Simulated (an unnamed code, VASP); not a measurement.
Two plane-wave programs on MoS2

Contents of INCAR:

```
SYSTEM = MoS2
ALGO = Normal ; DIPOL = 0.5 0.5 0.389
EDIFF = 1E-6 ; ENCUT = 400
GGA = PE ; GGA_COMPAT = .False.
IDIPOL = 3 ; ISIF = 2
ISMEAR = 0 ; IVDW = 12
LASPH = .True. ; LCHARG = .True.
LDIPOL = .True. ; LELF = .True.
LREAL = .False. ; LVACPOTAV = .True.
LVHAR = .True. ; LWAVE = .False.
NBANDS = 35 ; NELM = 120
NELMDL = -8 ; PREC = Accurate
SIGMA = 0.05
```

File KPOINTS:

```
k-points
0
Gamma
  9 9 1
  0 0 0
```

The input POSCAR:

```
MoS2
1.0
    3.1540344390      0.0000000000      0.0000000000
   -1.5770172195      2.7314739486      0.0000000000
    0.0000000000      0.0000000000     23.7698274688
Mo S
2 4
Direct
    0.0000000000      0.0000000000      0.2552587677
    1.0000000000      2.0000000000      0.5234522892
    0.3333333333      0.6666666667      0.3212018995
    0.3333333333      0.6666666667      0.1893156358
    0.6666666667      1.3333333333      0.5893954210
    0.6666666667      1.3333333333      0.4575091573
```

Input for the unnamed code:

```yaml
crystal:
  lattice:
    - [3.1540365449, 0.0, 0.0]
    - [-1.5770182725, 2.7314757724, 0.0]
    - [0.0, 0.0, 23.7698264576]
  atoms:
    - { symbol: Mo, position: [0.0, 0.0, 0.2552587679] }
    - { symbol: S, position: [0.3333333333, 0.6666666667, 0.3212018919] }
    - { symbol: S, position: [0.3333333333, 0.6666666667, 0.1893156438] }
    - { symbol: Mo, position: [1.0, 2.0, 0.5234522795] }
    - { symbol: S, position: [0.6666666667, 1.3333333333, 0.5893954036] }
    - { symbol: S, position: [0.6666666667, 1.3333333333, 0.4575091555] }
basis:
  ecutwfc: 420
kpoints:
  mp_grid: { grid: [9, 9, 1] }
hamiltonian:
  xc: pbe
  pseudopotentials: { kind: paw, paw: { folder: soft_1 } }
  dispersion: d3bj
scf:
  occupations: { method: gaussian, width: 0.05 }
output:
  forces: true
  eigenvalues: true
efield:
  axis: 3
  dipole_correction: true
  ramp_width: 0.04
```

Alike in both runs: task single point; functional PBE; dispersion D3(BJ); k mesh 9 × 9 × 1; occupations gaussian, width 0.05 eV; no spin polarisation.

|  | VASP | unnamed code |
| --- | --- | --- |
| version | VASP 6.6.1 | unnamed code |
| potentials or method | VASP PAW PBE potentials, release 64 (Mo_sv, S), cutoff 400 eV | scalar-relativistic, plane waves, PAW |
| valence electrons in the cell | 52 | 52 |

```tsv
	VASP	unnamed code	unnamed code less VASP
gap on the k mesh at the Fermi level (eV)	1.47	1.45	-0.015
least direct gap on the mesh (eV)	1.77	1.77	-0.004
rms of the force components (eV/Å)	0.019	0.020	+0.0004
```

Cost of the runs:

- unnamed code: 13 s of wall time on 1 thread of an Arm Neoverse V1, started by `dft run input.yaml --threads 1 --pin off --max-ram 3072MiB --backend cpu --events-out ev --progress --plain --runs-dir out`.

Each time is that of a single run on a shared host, so it is rough. A run may also have computed things that aren't shown. The unnamed code was a development build. These times show the scale of the cost.
